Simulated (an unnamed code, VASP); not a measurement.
Given: the input of a run of VASP 6.6.1 on Ni3Ge.

File INCAR:

```
SYSTEM = Ni3Ge
PREC = Accurate
ENCUT = 520
EDIFF = 1E-7
ISMEAR = -1
SIGMA = 0.05
LREAL = .False.
LASPH = .True.
NELM = 150
ALGO = Normal
ISIF = 2
LWAVE = .False.
LCHARG = .True.
ISPIN = 2
MAGMOM = 0 1 1 1
LORBIT = 11
LMAXMIX = 4
GGA = PS
LELF = .True.
LVHAR = .True.
NBANDS = 34
```

The input KPOINTS:

```
Automatic mesh
0
Gamma
  8 8 8
  0 0 0
```

Contents of POSCAR:

```
Ni3Ge
1.0
    3.5995739226      0.0000000000      0.0000000000
    0.0000000000      3.5995739226      0.0000000000
    0.0000000000      0.0000000000      3.5995739226
Ge Ni
1 3
Direct
    0.0000000000      0.0000000000      0.0000000000
    0.5000000000      0.5000000000      0.0000000000
    0.0000000000      0.5000000000      0.5000000000
    0.5000000000      0.0000000000      0.5000000000
```

Potentials or basis: VASP PAW PBE potentials, release 64 (Ge_d, Ni).

Command:

```console
$ cat potpaw_PBE.64/Ge_d/POTCAR potpaw_PBE.64/Ni/POTCAR > POTCAR
$ mpirun -np 1 vasp_std > vasp.out
```

Problem. Translate it to the unnamed code. Potentials there: all-electron LAPW, scalar-relativistic.

Solution. As run (the cutoff follows the program's own potentials):

Contents of input.yaml:

```yaml
crystal:
  lattice:
    - [3.5995739226, 0.0, 0.0]
    - [0.0, 3.5995739226, 0.0]
    - [0.0, 0.0, 3.5995739226]
  atoms:
    - { symbol: Ge, position: [0.0, 0.0, 0.0] }
    - { symbol: Ni, position: [0.5, 0.5, 0.0], spin: 1.0 }
    - { symbol: Ni, position: [0.0, 0.5, 0.5], spin: 1.0 }
    - { symbol: Ni, position: [0.5, 0.0, 0.5], spin: 1.0 }
kpoints:
  mp_grid: { grid: [8, 8, 8] }
scf:
  occupations: { method: fermi_dirac, width: 0.05 }
hamiltonian:
  xc: pbesol
  pseudopotentials: { kind: all_electron, lapw: { basis_error: 0.001 } }
magnetization:
  spin_polarized: true
output:
  forces: true
  stress: true
  eigenvalues: true
```

Potentials or basis: all-electron LAPW, scalar-relativistic.

Run with:

```console
$ dft run input.yaml --threads 4 --pin off --max-ram 12288MiB --backend cpu --events-out ev --progress --plain --runs-dir out
```

Both were run:

|  | VASP | unnamed code | unnamed code less VASP |
| --- | --- | --- | --- |
| gap on the k mesh at the Fermi level (eV) | none | none | - |
| pressure (GPa) | -11.4 | -11.7 | -0.30 |
| net moment per atom (μB) | 0.00 | 0.00 | 0.000 |

VASP's potentials were made for PBE, not for PBEsol. A gap of «none» marks a metal or a gap that the smearing closes. The unnamed code ran all-electron here, and VASP with PAW potentials.

How long it took:

|  | VASP | unnamed code |
| --- | --- | --- |
| wall time | not given | 21 s |
| run on | 1 core | 4 threads |
| processor | Intel Xeon 6975P-C (Granite Rapids) | Arm Neoverse V2 |
| launch command | `mpirun -np 1 vasp_std > vasp.out` | `dft run input.yaml --threads 4 --pin off --max-ram 12288MiB --backend cpu --events-out ev --progress --plain --runs-dir out` |

Each run was timed once on a shared host, so it is rough. A run may also have computed things that aren't shown. The unnamed code was a development build. These times show the scale of the cost.
